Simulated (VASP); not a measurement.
# MgSi (P4/mmm) in VASP: single point with PBE

Aim: the single point of MgSi with PBE.

Program: VASP 6.6.1. These are calculated values, not measurements. Logs are shortened: lines on timing, memory, paths and dates and some standing lists are left out, and cuts for length are marked.

## (1) The cell of the first run

Symmetry: P4/mmm, No. 123, tetragonal system. Conventional cell: a = 2.856 Å, b = 2.856 Å, c = 11.424 Å, α = 90.00°, β = 90.00°, γ = 90.00°. Mg (site symmetry 4mm) has 5 Mg at 2.86 Å and 1 Si at 2.86 Å within 3.8 Å. Within 3.8 Å of Si (site symmetry 4mm) lie 1 Mg at 2.86 Å and 5 Si at 2.86 Å.

## (2) Single point, PBE

Contents of INCAR:

```
SYSTEM = MgSi
  PREC = Accurate
  ENCUT = 520
  EDIFF = 1E-7
  ISMEAR = 0
  SIGMA = 0.1
  LREAL = .FALSE.
  LASPH = .TRUE.
  NELM = 100
  ALGO = Normal
  ISIF = 2
  LWAVE = .FALSE.
  LCHARG = .FALSE.
  GGA = PE
  NBANDS = 14
```

Contents of KPOINTS:

```
regular mesh
0
G
  6 6 2
  0 0 0
```

Contents of POSCAR:

```
MgSi
1.0
    2.8559353600      0.0000000000      0.0000000000
    0.0000000000      2.8559353600      0.0000000000
    0.0000000000      0.0000000000     11.4237414300
Mg Si
2 2
Direct
    0.0000000000      0.0000000000      0.3750000000
    0.0000000000      0.0000000000      0.6250000000
    0.0000000000      0.0000000000      0.8750000000
    0.0000000000      0.0000000000      0.1250000000
```

Potentials or basis: VASP PAW PBE potentials, release 64 (Mg, Si).

Command:

```console
$ cat potpaw_PBE.64/Mg/POTCAR potpaw_PBE.64/Si/POTCAR > POTCAR
$ mpirun -np 1 vasp_std > vasp.out
```

OUTCAR:

```text
SYSTEM = MgSi
   PREC = Accurate
   ENCUT = 520
   EDIFF = 1E-7
   ISMEAR = 0
   LREAL = .FALSE.
   LASPH = .TRUE.
   NELM = 100
   ISIF = 2
   GGA = PE

 ion  position               nearest neighbor table
   1  0.000  0.000  0.375-   2 2.86   4 2.86
   2  0.000  0.000  0.625-   1 2.86   3 2.86
   3  0.000  0.000  0.875-   2 2.86   4 2.86
   4  0.000  0.000  0.125-   1 2.86   3 2.86

  LATTYP: Found a simple tetragonal cell.
 ALAT       =     2.8559353600
 C/A-ratio  =     3.9999999965

  Lattice vectors:

 A1 = (   2.8559353600,   0.0000000000,   0.0000000000)
 A2 = (   0.0000000000,   2.8559353600,   0.0000000000)
 A3 = (   0.0000000000,   0.0000000000,  11.4237414300)

Analysis of symmetry for initial positions (statically):
=====================================================================
 Subroutine PRICEL returns:
 Original cell was already a primitive cell.

 Routine SETGRP: Setting up the symmetry group for a
 simple tetragonal supercell.

 Subroutine GETGRP returns: Found 16 space group operations
 (whereof 16 operations were pure point group operations)
 out of a pool of 16 trial point group operations.

The static configuration has the point symmetry D_4h.

Analysis of symmetry for dynamics (positions and initial velocities):
=====================================================================
 Subroutine PRICEL returns:
 Original cell was already a primitive cell.

 Routine SETGRP: Setting up the symmetry group for a
 simple tetragonal supercell.

 Subroutine GETGRP returns: Found 16 space group operations
 (whereof 16 operations were pure point group operations)
 out of a pool of 16 trial point group operations.

The dynamic configuration has the point symmetry D_4h.

 Subroutine INISYM returns: Found 16 space group operations
 (whereof 16 operations are pure point group operations),
 and found     1 'primitive' translations

----------------------------------------------------------------------------------------

                                     Primitive cell

  volume of cell :      93.1762

  direct lattice vectors                    reciprocal lattice vectors
     2.855935360  0.000000000  0.000000000     0.350147981  0.000000000  0.000000000
     0.000000000  2.855935360  0.000000000     0.000000000  0.350147981  0.000000000
     0.000000000  0.000000000 11.423741430     0.000000000  0.000000000  0.087536995

  length of vectors
     2.855935360  2.855935360 11.423741430     0.350147981  0.350147981  0.087536995

  position of ions in fractional coordinates (direct lattice)
     0.000000000  0.000000000  0.375000000
     0.000000000  0.000000000  0.625000000
     0.000000000  0.000000000  0.875000000
     0.000000000  0.000000000  0.125000000

  ion indices of the primitive-cell ions
   primitive index   ion index
                 1           1
                 2           2
                 3           3
                 4           4

----------------------------------------------------------------------------------------

 KPOINTS: regular mesh

Automatic generation of k-mesh.
 Grid dimensions read from file:
 generate k-points for:    6    6    2

 Generating k-lattice:

  Cartesian coordinates                     Fractional coordinates (reciprocal lattice)
     0.058357997  0.000000000  0.000000000     0.166666667  0.000000000  0.000000000
     0.000000000  0.058357997  0.000000000     0.000000000  0.166666667  0.000000000
     0.000000000  0.000000000  0.043768498     0.000000000  0.000000000  0.500000000

  Length of vectors
     0.058357997  0.058357997  0.043768498

  Shift w.r.t. Gamma in fractional coordinates (k-lattice)
     0.000000000  0.000000000  0.000000000

 Subroutine IBZKPT returns following result:
 ===========================================

 Found     20 irreducible k-points:

 Following reciprocal coordinates:
            Coordinates               Weight
  0.000000  0.000000  0.000000      1.000000
  0.166667  0.000000  0.000000      4.000000
  0.333333  0.000000  0.000000      4.000000
  0.500000  0.000000  0.000000      2.000000
  0.166667  0.166667  0.000000      4.000000
  0.333333  0.166667  0.000000      8.000000
[... 12 lines left out ...]
  0.500000  0.333333  0.500000      4.000000
  0.500000  0.500000  0.500000      1.000000
   k-points           NKPTS =     20   k-points in BZ     NKDIM =     20   number of bands    NBANDS=     14
   number of dos      NEDOS =    301   number of ions     NIONS =      4
   total plane-waves  NPLWV =  51840
   dimension x,y,z NGX =    24 NGY =   24 NGZ =   90
   dimension x,y,z NGXF=    48 NGYF=   48 NGZF=  180
   ions per type =               2   2
   NGX,Y,Z   is equivalent  to a cutoff of  13.97, 13.97, 13.10 a.u.
   NGXF,Y,Z  is equivalent  to a cutoff of  27.94, 27.94, 26.19 a.u.
 SYSTEM =  MgSi
   PREC   = accura    normal or accurate (medium, high low for compatibility)
   ISTART =      0    job   : 0-new  1-cont  2-samecut
   ICHARG =      2    charge: 1-file 2-atom 10-const
   ISPIN  =      1    spin polarized calculation?
   LNONCOLLINEAR =      F non collinear calculations
   LSORBIT =      F    spin-orbit coupling
   LASPH  =      T    aspherical Exc in radial PAW
   ENCUT  =  520.0 eV  38.22 Ry    6.18 a.u.   5.31  5.31 21.24*2*pi/ulx,y,z
   NELM   =    100;   NELMIN=  2; NELMDL= -5     # of ELM steps
   EDIFF  = 0.1E-06   stopping-criterion for ELM
   LREAL  =      F    real-space projection
   EDIFFG = 0.1E-05   stopping-criterion for IOM
   NSW    =      0    number of steps for IOM
   IBRION =     -1    ionic relax: 0-MD 1-quasi-New 2-CG
   NFREE  =      0    steps in history (QN), initial steepest desc. (CG)
   ISIF   =      2    stress and relaxation
   ISYM   =      2    0-nonsym 1-usesym 2-fastsym
   POTIM  = 0.5000    time-step for ionic-motion
   TEBEG  =    0.0;   TEEND  =   0.0 temperature during run
   PSTRESS=    0.0 pullay stress
   NELECT =      12.0000    total number of electrons
   NUPDOWN=      -1.0000    fix difference up-down
   EMIN   =  10.00;   EMAX   =-10.00  energy-range for DOS
   EFERMI =   0.00;   METHOD = LEGACY
   ISMEAR =     0;   SIGMA  =   0.10  broadening in eV -4-tet -1-fermi 0-gaus
   EFERMI_NEDOS =   21; number of points for ismear=-14 and -15
   IALGO  =     38    algorithm
   IMIX   =      4    mixing-type and parameters
     AMIX     =   0.40;   BMIX     =  1.00
     AMIX_MAG =   1.60;   BMIX_MAG =  1.00
  volume/ion in A,a.u.               =      23.29       157.20
  Fermi-wavevector in a.u.,A,eV,Ry     =   0.826736  1.562305  9.299480  0.683492
  Thomas-Fermi vector in A             =   1.938819
   LORBIT       =      0    0 simple, 1 ext, 2 COOP (PROOUT), +10 PAW based schemes
   GGA     = PE    functional components
   LHFCALC =     F    Hartree Fock is set to
   AEXX    =    0.0000 exact exchange contribution
   IVDW    =     0    specifies the selected vdW correction
   LEPSILON=     F    determine dielectric tensor
   LRPA    =     F    only Hartree local field effects (RPA)
 non-spin polarized calculation
 Gauss-broadening in eV      SIGMA  =   0.10
  energy-cutoff  :      520.00
  volume of cell :       93.18
 maximum number of plane-waves:      2528
 NGX is ok and might be reduce to    24
   NGX = 11   NGY = 11   NGZ = 43

 number of electron      12.0000000 magnetization

 Free energy of the ion-electron system (eV)
  ---------------------------------------------------
  ext. energy  EPLUGINS =         0.00000000
  ---------------------------------------------------
  free energy    TOTEN  =       -11.43845659 eV

  energy without entropy =      -11.42481477  energy(sigma->0) =      -11.43163568

 E-fermi :   3.4353     XC(G=0):  -8.8111

 val. band max:        3.4310504062   @ k =   0.3333   0.0000   0.5000
 cond. band min:       3.4390544049   @ k =   0.3333   0.3333   0.0000
 fundamental gap:      0.0080039988
 Fermi energy:         3.4353329953

 k-point     1 :       0.0000    0.0000    0.0000
  band No.  band energies     occupation
      1      -6.5435      2.00000
      2      -5.2678      2.00000
      3      -2.8508      2.00000
      4      -0.4411      2.00000
      5      -0.0757      2.00000
      6       4.5712      0.00000
      7       5.0517      0.00000
      8       9.4650      0.00000
      9       9.4650      0.00000
     10      10.4017      0.00000
     11      10.4017      0.00000
     12      11.0840      0.00000
     13      11.3911      0.00000
     14      11.9433      0.00000

 k-point     2 :       0.1667    0.0000    0.0000
  band No.  band energies     occupation
      1      -6.0820      2.00000
      2      -4.8024      2.00000
      3      -2.3474      2.00000
      4       0.0592      2.00000
      5       0.3601      2.00000
      6       4.9416      0.00000
      7       5.4142      0.00000
      8       5.6909      0.00000
      9       6.7845      0.00000
     10       9.2343      0.00000
     11       9.8239      0.00000
     12      10.7523      0.00000
     13      11.2786      0.00000
     14      11.7415      0.00000

 k-point     3 :       0.3333    0.0000    0.0000
  band No.  band energies     occupation
      1      -4.7677      2.00000
      2      -3.4664      2.00000
      3      -0.8657      2.00000
      4       1.5213      2.00000
      5       1.5395      2.00000
      6       1.7438      2.00000
      7       2.7870      2.00000
      8       4.9392      0.00000
      9       5.9361      0.00000
     10       6.9158      0.00000
     11       7.8392      0.00000
     12       8.6868      0.00000
     13      10.7683      0.00000
     14      11.6720      0.00000
[... 256 lines left out ...]
 k-point    19 :       0.5000    0.3333    0.5000
  band No.  band energies     occupation
      1      -1.6456      2.00000
      2      -0.2388      2.00000
      3       1.0484      2.00000
      4       2.0033      2.00000
      5       3.4559      0.77118
      6       3.7966      0.00000
      7       3.8195      0.00000
      8       4.3778      0.00000
      9       5.2667      0.00000
     10       5.3718      0.00000
     11       7.2103      0.00000
     12       7.2748      0.00000
     13       8.5238      0.00000
     14       8.8740      0.00000

 k-point    20 :       0.5000    0.5000    0.5000
  band No.  band energies     occupation
      1      -0.1682      2.00000
      2       1.4235      2.00000
      3       1.9894      2.00000
      4       1.9894      2.00000
      5       2.9699      2.00000
      6       2.9699      2.00000
      7       4.6467      0.00000
      8       5.6176      0.00000
      9       5.6176      0.00000
     10       6.3388      0.00000
     11       6.5395      0.00000
     12       6.8495      0.00000
     13       7.0480      0.00000
     14       7.0480      0.00000

------------------------ aborting loop because EDIFF is reached ----------------------------------------

  FORCE on cell =-STRESS in cart. coord.  units (eV):
  Direction    XX          YY          ZZ          XY          YZ          ZX
  --------------------------------------------------------------------------------------
  -------------------------------------------------------------------------------------
  Total       -2.7857717     -2.7857717     -3.6232709      0.0000000      0.0000000      0.0000000
  in kB      -47.9017073    -47.9017073    -62.3026150      0.0000000      0.0000000      0.0000000
  external PRESSURE =     -52.7020099 kB  Pullay stress =       0.0000000 kB

 VOLUME and BASIS-vectors are now :
 -----------------------------------------------------------------------------
  energy-cutoff  :      520.00
  volume of cell :       93.18
      direct lattice vectors                 reciprocal lattice vectors
     2.855935360  0.000000000  0.000000000     0.350147981  0.000000000  0.000000000
     0.000000000  2.855935360  0.000000000     0.000000000  0.350147981  0.000000000
     0.000000000  0.000000000 11.423741430     0.000000000  0.000000000  0.087536995

 POSITION                                       TOTAL-FORCE (eV/Angst)
 -----------------------------------------------------------------------------------
      0.00000      0.00000      4.28390        -0.000000      0.000000     -0.589048
      0.00000      0.00000      7.13984         0.000000      0.000000      0.589048
      0.00000      0.00000      9.99577        -0.000000     -0.000000      0.525462
      0.00000      0.00000      1.42797         0.000000     -0.000000     -0.525462
 -----------------------------------------------------------------------------------
    total drift:                               -0.000000      0.000000      0.000000

  FREE ENERGIE OF THE ION-ELECTRON SYSTEM (eV)
  ---------------------------------------------------
  free  energy   TOTEN  =       -11.4384565903 eV

  energy  without entropy=      -11.4248147744  energy(sigma->0) =      -11.43163568
```

Wall time 13 s (1 thread of Intel Xeon 6975P-C (Granite Rapids), shared host); peak memory 0.22 GiB.

What came out:

* Free energy: -11.4385 eV
* Pressure: -5.3 GPa
* Largest force: 0.589 eV/Å
* Band gap on the k mesh: zero (band 6 reaches 5.32 eV, above the bottom of band 7 at 2.03 eV)

Forces on the atoms (eV/Å):
```
Mg   0.000  0.000 -0.589
Mg   0.000  0.000  0.589
Si   0.000  0.000  0.525
Si   0.000  0.000 -0.525
```

Stress tensor (GPa, compression positive):
```
-4.79  0.00  0.00
 0.00 -4.79  0.00
 0.00  0.00 -6.23
```

Caveat: the k points lie up to 0.37 Å⁻¹ apart.
